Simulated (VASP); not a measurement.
Input of a VASP 6.6.1 run:

Contents of INCAR:

```
SYSTEM = Li
ALGO = Normal
EDIFF = 1E-7
ENCUT = 520
GGA = PE
ISIF = 2
ISMEAR = 0
LASPH = .True.
LCHARG = .False.
LREAL = .False.
LWAVE = .False.
NBANDS = 12
NELM = 60
PREC = Accurate
SIGMA = 0.1
```

The input KPOINTS:

```
k-points
0
Gamma
  12 12 14
  0 0 0
```

The input POSCAR:

```
Li
1.0
    5.0207850235      0.0000000000      0.0000000000
   -2.5103925117      4.3481273773      0.0000000000
    0.0000000000      0.0000000000      2.9505493599
Li
3
Direct
    0.0000000000      0.0000000000      0.0000000000
    0.6666666667      0.3333333333      0.5000000000
    0.3333333333      0.6666666667      0.5000000000
```

Potentials or basis: VASP PAW PBE potentials, release 64 (Li_sv).

Command:

```bash
$ cat potpaw_PBE.64/Li_sv/POTCAR > POTCAR
$ mpirun -np 1 vasp_std > vasp.out
```

(1) What does it give for the band gap on the k mesh?

Answers

(1) zero (an odd number of electrons rules out a gap without spin polarisation).

Timing: the PBE single point behind this (3 atoms in its input) took 89 s (wall time) on one MPI rank of Intel Xeon Platinum 8488C (Sapphire Rapids). The host was shared, so the time is rough.
